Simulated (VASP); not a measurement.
# Ta5Si (P-62m) in VASP: single point with PBE

Aim: the single point of Ta5Si with PBE.

Program: VASP 6.6.1. These are calculated values, not measurements. Logs are shortened: lines on timing, memory, paths and dates and some standing lists are left out, and cuts for length are marked.

**1. The cell of the first run**

It takes space group P-62m (No. 189, hexagonal). Conventional cell: a = 5.020 Å, b = 5.020 Å, c = 4.859 Å, α = 90.00°, β = 90.00°, γ = 120.00°. Ta (site symmetry -6) has 3 Si at 2.90 Å and 9 Ta at 2.90 to 2.95 Å within 3.8 Å. Within 3.8 Å of Ta (site symmetry m2m) lie 10 Ta at 2.88 to 2.95 Å and 2 Si at 2.94 Å. Si (site symmetry -62m) has 12 Ta at 2.90 to 2.94 Å within 3.8 Å.

The cell was generated, and may not be a known phase.

**2. Single point, PBE**

The input, INCAR:

```
SYSTEM = Ta5Si
PREC = Accurate ; ENCUT = 500
EDIFF = 1E-6 ; ISMEAR = 0
SIGMA = 0.2 ; LREAL = .False.
LASPH = .True. ; NELM = 120
ALGO = Normal ; ISIF = 2
LWAVE = .False. ; LCHARG = .False.
GGA = PE ; NBANDS = 38
GGA_COMPAT = .False.
```

The input, KPOINTS:

```
regular mesh
0
Gamma
  4 4 3
  0 0 0
```

The input, POSCAR:

```
Ta5Si
1.0
    5.0201956732      0.0000000033      0.0000000000
   -2.5100978394      4.3476169833      0.0000000000
    0.0000000000      0.0000000000      4.8593429563
Ta Si
5 1
Direct
    0.3333333333      0.6666666667      0.0000000000
    0.6666666667      0.3333333333      0.0000000000
    0.6688262379      0.0000000000      0.5000000000
    0.0000000000      0.6688262379      0.5000000000
    0.3311737621      0.3311737621      0.5000000000
    0.0000000000      0.0000000000      0.0000000000
```

Potentials or basis: VASP PAW PBE potentials, release 64 (Ta_pv, Si).

On the command line:

```bash
cat potpaw_PBE.64/Ta_pv/POTCAR potpaw_PBE.64/Si/POTCAR > POTCAR
mpirun -np 1 vasp_std > vasp.out
```

OUTCAR:

```text
SYSTEM = Ta5Si
   PREC = Accurate
   ENCUT = 500
   EDIFF = 1E-6
   ISMEAR = 0
   LREAL = .False.
   LASPH = .True.
   NELM = 120
   ISIF = 2
   GGA = PE

 ion  position               nearest neighbor table
   1  0.333  0.667  0.000-   6 2.90   2 2.90   2 2.90   6 2.90   6 2.90   2 2.90   4 2.95   4 2.95
                             3 2.95   3 2.95   5 2.95   5 2.95
   2  0.667  0.333  0.000-   6 2.90   1 2.90   1 2.90   6 2.90   6 2.90   1 2.90   3 2.95   3 2.95
                             4 2.95   4 2.95   5 2.95   5 2.95
   3  0.669  0.000  0.500-   4 2.88   5 2.88   5 2.91   4 2.91   5 2.91   4 2.91   6 2.94   6 2.94
                             2 2.95   2 2.95   1 2.95   1 2.95
   4  0.000  0.669  0.500-   3 2.88   5 2.88   5 2.91   3 2.91   3 2.91   5 2.91   6 2.94   6 2.94
                             1 2.95   1 2.95   2 2.95   2 2.95
   5  0.331  0.331  0.500-   4 2.88   3 2.88   4 2.91   3 2.91   3 2.91   4 2.91   6 2.94   6 2.94
                             1 2.95   1 2.95   2 2.95   2 2.95
   6  0.000  0.000  0.000-   1 2.90   2 2.90   1 2.90   2 2.90   2 2.90   1 2.90   4 2.94   4 2.94
                             3 2.94   3 2.94   5 2.94   5 2.94

  LATTYP: Found a hexagonal cell.
 ALAT       =     5.0201956732
 C/A-ratio  =     0.9679588750

  Lattice vectors:

 A1 = (   5.0201956732,   0.0000000033,   0.0000000000)
 A2 = (  -2.5100978394,   4.3476169833,   0.0000000000)
 A3 = (   0.0000000000,   0.0000000000,   4.8593429563)

Analysis of symmetry for initial positions (statically):
=====================================================================
 Subroutine PRICEL returns:
 Original cell was already a primitive cell.

 Routine SETGRP: Setting up the symmetry group for a
 hexagonal supercell.

 Subroutine GETGRP returns: Found 12 space group operations
 (whereof 12 operations were pure point group operations)
 out of a pool of 24 trial point group operations.

The static configuration has the point symmetry D_3h.

Analysis of symmetry for dynamics (positions and initial velocities):
=====================================================================
 Subroutine PRICEL returns:
 Original cell was already a primitive cell.

 Routine SETGRP: Setting up the symmetry group for a
 hexagonal supercell.

 Subroutine GETGRP returns: Found 12 space group operations
 (whereof 12 operations were pure point group operations)
 out of a pool of 24 trial point group operations.

The dynamic configuration has the point symmetry D_3h.

 Subroutine INISYM returns: Found 12 space group operations
 (whereof 12 operations are pure point group operations),
 and found     1 'primitive' translations

----------------------------------------------------------------------------------------

                                     Primitive cell

  volume of cell :     106.0595

  direct lattice vectors                    reciprocal lattice vectors
     5.020195673  0.000000003  0.000000000     0.199195423  0.115005531  0.000000000
    -2.510097839  4.347616983  0.000000000    -0.000000000  0.230011062  0.000000000
     0.000000000  0.000000000  4.859342956     0.000000000  0.000000000  0.205789138

  length of vectors
     5.020195673  5.020195673  4.859342956     0.230011062  0.230011062  0.205789138

  position of ions in fractional coordinates (direct lattice)
     0.333333333  0.666666667  0.000000000
     0.666666667  0.333333333  0.000000000
     0.668826238  0.000000000  0.500000000
     1.000000000  0.668826238  0.500000000
     0.331173762  0.331173762  0.500000000
     0.000000000  0.000000000  0.000000000

  ion indices of the primitive-cell ions
   primitive index   ion index
                 1           1
                 2           2
                 3           3
                 4           4
                 5           5
                 6           6

----------------------------------------------------------------------------------------

 KPOINTS: regular mesh

Automatic generation of k-mesh.
 Grid dimensions read from file:
 generate k-points for:    4    4    3

 Generating k-lattice:

  Cartesian coordinates                     Fractional coordinates (reciprocal lattice)
     0.049798856  0.028751383  0.000000000     0.250000000 -0.000000000  0.000000000
    -0.000000000  0.057502766  0.000000000     0.000000000  0.250000000  0.000000000
     0.000000000  0.000000000  0.068596379     0.000000000  0.000000000  0.333333333

  Length of vectors
     0.057502766  0.057502766  0.068596379

  Shift w.r.t. Gamma in fractional coordinates (k-lattice)
     0.000000000  0.000000000  0.000000000

 Subroutine IBZKPT returns following result:
 ===========================================

 Found      8 irreducible k-points:

 Following reciprocal coordinates:
            Coordinates               Weight
  0.000000  0.000000  0.000000      1.000000
  0.250000 -0.000000  0.000000      6.000000
  0.500000 -0.000000  0.000000      3.000000
  0.250000  0.250000  0.000000      6.000000
  0.000000  0.000000  0.333333      2.000000
  0.250000 -0.000000  0.333333     12.000000
  0.500000 -0.000000  0.333333      6.000000
  0.250000  0.250000  0.333333     12.000000
   k-points           NKPTS =      8   k-points in BZ     NKDIM =      8   number of bands    NBANDS=     38
   number of dos      NEDOS =    301   number of ions     NIONS =      6
   total plane-waves  NPLWV =  57600
   dimension x,y,z NGX =    40 NGY =   40 NGZ =   36
   dimension x,y,z NGXF=    80 NGYF=   80 NGZF=   72
   ions per type =               5   1
   NGX,Y,Z   is equivalent  to a cutoff of  13.25, 13.25, 12.32 a.u.
   NGXF,Y,Z  is equivalent  to a cutoff of  26.49, 26.49, 24.63 a.u.
 SYSTEM =  Ta5Si
   PREC   = accura    normal or accurate (medium, high low for compatibility)
   ISTART =      0    job   : 0-new  1-cont  2-samecut
   ICHARG =      2    charge: 1-file 2-atom 10-const
   ISPIN  =      1    spin polarized calculation?
   LNONCOLLINEAR =      F non collinear calculations
   LSORBIT =      F    spin-orbit coupling
   LASPH  =      T    aspherical Exc in radial PAW
   ENCUT  =  500.0 eV  36.75 Ry    6.06 a.u.   9.15  9.15  8.86*2*pi/ulx,y,z
   NELM   =    120;   NELMIN=  2; NELMDL= -5     # of ELM steps
   EDIFF  = 0.1E-05   stopping-criterion for ELM
   LREAL  =      F    real-space projection
[... 7 lines left out ...]
   TEBEG  =    0.0;   TEEND  =   0.0 temperature during run
   PSTRESS=    0.0 pullay stress
   NELECT =      59.0000    total number of electrons
   NUPDOWN=      -1.0000    fix difference up-down
   EMIN   =  10.00;   EMAX   =-10.00  energy-range for DOS
   EFERMI =   0.00;   METHOD = LEGACY
   ISMEAR =     0;   SIGMA  =   0.20  broadening in eV -4-tet -1-fermi 0-gaus
   EFERMI_NEDOS =   21; number of points for ismear=-14 and -15
   IALGO  =     38    algorithm
   IMIX   =      4    mixing-type and parameters
     AMIX     =   0.40;   BMIX     =  1.00
     AMIX_MAG =   1.60;   BMIX_MAG =  1.00
  volume/ion in A,a.u.               =      17.68       119.29
  Fermi-wavevector in a.u.,A,eV,Ry     =   1.346405  2.544336 24.664724  1.812806
  Thomas-Fermi vector in A             =   2.474239
   LORBIT       =      0    0 simple, 1 ext, 2 COOP (PROOUT), +10 PAW based schemes
   GGA     = PE    functional components
   LHFCALC =     F    Hartree Fock is set to
   AEXX    =    0.0000 exact exchange contribution
   IVDW    =     0    specifies the selected vdW correction
   LEPSILON=     F    determine dielectric tensor
   LRPA    =     F    only Hartree local field effects (RPA)
 non-spin polarized calculation
 Gauss-broadening in eV      SIGMA  =   0.20
  energy-cutoff  :      500.00
  volume of cell :      106.06
 maximum number of plane-waves:      2718
 NGX is ok and might be reduce to    40

 number of electron      59.0000009 magnetization

 Free energy of the ion-electron system (eV)
  ---------------------------------------------------
  ext. energy  EPLUGINS =         0.00000000
  ---------------------------------------------------
  free energy    TOTEN  =       -64.08976420 eV

  energy without entropy =      -64.00906063  energy(sigma->0) =      -64.04941241

 E-fermi :   6.4034     XC(G=0): -12.3356

 val. band max:        6.2559214033   @ k =   0.2500  -0.0000   0.3333
 cond. band min:       6.4652188666   @ k =   0.0000   0.0000   0.0000
 fundamental gap:      0.2092974633
 Fermi energy:         6.4034359908

 k-point     1 :       0.0000    0.0000    0.0000
  band No.  band energies     occupation
      1     -28.2315      2.00000
      2     -28.0834      2.00000
      3     -28.0834      2.00000
      4     -27.8690      2.00000
      5     -27.8548      2.00000
      6     -27.8116      2.00000
[... 30 lines left out ...]
     37       9.5811      0.00000
     38       9.5815      0.00000

 k-point     2 :       0.2500   -0.0000    0.0000
  band No.  band energies     occupation
      1     -28.1758      2.00000
      2     -28.1431      2.00000
      3     -28.0481      2.00000
      4     -27.9773      2.00000
      5     -27.9398      2.00000
      6     -27.8064      2.00000
[... 30 lines left out ...]
     37       9.1762      0.00000
     38       9.3653      0.00000

 k-point     3 :       0.5000   -0.0000    0.0000
  band No.  band energies     occupation
      1     -28.2011      2.00000
      2     -28.0776      2.00000
      3     -28.0306      2.00000
      4     -27.9407      2.00000
      5     -27.9224      2.00000
      6     -27.7690      2.00000
[... 30 lines left out ...]
     37       9.1875      0.00000
     38       9.4679      0.00000

 k-point     4 :       0.2500    0.2500    0.0000
  band No.  band energies     occupation
      1     -28.1262      2.00000
      2     -28.0832      2.00000
      3     -28.0257      2.00000
      4     -27.9659      2.00000
      5     -27.9291      2.00000
      6     -27.8802      2.00000
[... 30 lines left out ...]
     37       9.2941      0.00000
     38       9.5367      0.00000

 k-point     5 :       0.0000    0.0000    0.3333
  band No.  band energies     occupation
      1     -28.1085      2.00000
      2     -28.1085      2.00000
      3     -28.0756      2.00000
      4     -28.0425      2.00000
      5     -27.8561      2.00000
      6     -27.8561      2.00000
[... 30 lines left out ...]
     37       9.3880      0.00000
     38       9.3880      0.00000

 k-point     6 :       0.2500   -0.0000    0.3333
  band No.  band energies     occupation
      1     -28.1893      2.00000
      2     -28.1260      2.00000
      3     -28.0860      2.00000
      4     -28.0693      2.00000
      5     -27.9113      2.00000
      6     -27.7003      2.00000
[... 30 lines left out ...]
     37       9.2489      0.00000
     38       9.6378      0.00000

 k-point     7 :       0.5000   -0.0000    0.3333
  band No.  band energies     occupation
      1     -28.2615      2.00000
      2     -28.1423      2.00000
      3     -28.0343      2.00000
      4     -28.0158      2.00000
      5     -27.8137      2.00000
      6     -27.7795      2.00000
[... 30 lines left out ...]
     37       8.7282      0.00000
     38       9.8524      0.00000

 k-point     8 :       0.2500    0.2500    0.3333
  band No.  band energies     occupation
      1     -28.1818      2.00000
      2     -28.1524      2.00000
      3     -28.0948      2.00000
      4     -27.9790      2.00000
      5     -27.9045      2.00000
      6     -27.7636      2.00000
[... 30 lines left out ...]
     37       9.2138      0.00000
     38      10.0563      0.00000

------------------------ aborting loop because EDIFF is reached ----------------------------------------

  FORCE on cell =-STRESS in cart. coord.  units (eV):
  Direction    XX          YY          ZZ          XY          YZ          ZX
  --------------------------------------------------------------------------------------
  -------------------------------------------------------------------------------------
  Total       -0.3858524     -0.3858524      0.3037776     -0.0000000      0.0000000      0.0000000
  in kB       -5.8288418     -5.8288418      4.5889873     -0.0000000      0.0000000      0.0000000
  external PRESSURE =      -2.3562321 kB  Pullay stress =       0.0000000 kB

 VOLUME and BASIS-vectors are now :
 -----------------------------------------------------------------------------
  energy-cutoff  :      500.00
  volume of cell :      106.06
      direct lattice vectors                 reciprocal lattice vectors
     5.020195673  0.000000003  0.000000000     0.199195423  0.115005531  0.000000000
    -2.510097839  4.347616983  0.000000000    -0.000000000  0.230011062  0.000000000
     0.000000000  0.000000000  4.859342956     0.000000000  0.000000000  0.205789138

 POSITION                                       TOTAL-FORCE (eV/Angst)
 -----------------------------------------------------------------------------------
     -0.00000      2.89841      0.00000         0.000000     -0.000000      0.000000
      2.51010      1.44921      0.00000         0.000000     -0.000000      0.000000
      3.35764      0.00000      2.42967         0.074156      0.000000      0.000000
     -1.67882      2.90780      2.42967        -0.037078      0.064221      0.000000
      0.83128      1.43982      2.42967        -0.037078     -0.064221     -0.000000
      0.00000      0.00000      0.00000         0.000000     -0.000000      0.000000
 -----------------------------------------------------------------------------------
    total drift:                               -0.000000     -0.000000      0.000000

  FREE ENERGIE OF THE ION-ELECTRON SYSTEM (eV)
  ---------------------------------------------------
  free  energy   TOTEN  =       -64.0897641979 eV

  energy  without entropy=      -64.0090606266  energy(sigma->0) =      -64.04941241
```

Wall time 43 s (1 thread of Intel Xeon 8481C, shared host); peak memory 0.23 GiB.

Results:

| Property | Result |
| --- | --- |
| Free energy | -64.0898 eV |
| Pressure | -0.2 GPa |
| Largest force | 0.074 eV/Å |
| Band gap on the k mesh | zero (an odd number of electrons rules out a gap without spin polarisation) |

Forces in eV/Å, atoms in the order of the input:
```
Ta   0.000  0.000  0.000
Ta   0.000  0.000  0.000
Ta   0.074  0.000  0.000
Ta  -0.037  0.064  0.000
Ta  -0.037 -0.064  0.000
Si   0.000  0.000  0.000
```

Caveat: the k points lie up to 0.43 Å⁻¹ apart, too coarse for converged energies and pressures of a metal; spin-orbit coupling is left out, which moves the levels of the heavy elements.

The gap in the log of VASP goes by the Fermi energy; the results here count the filled bands.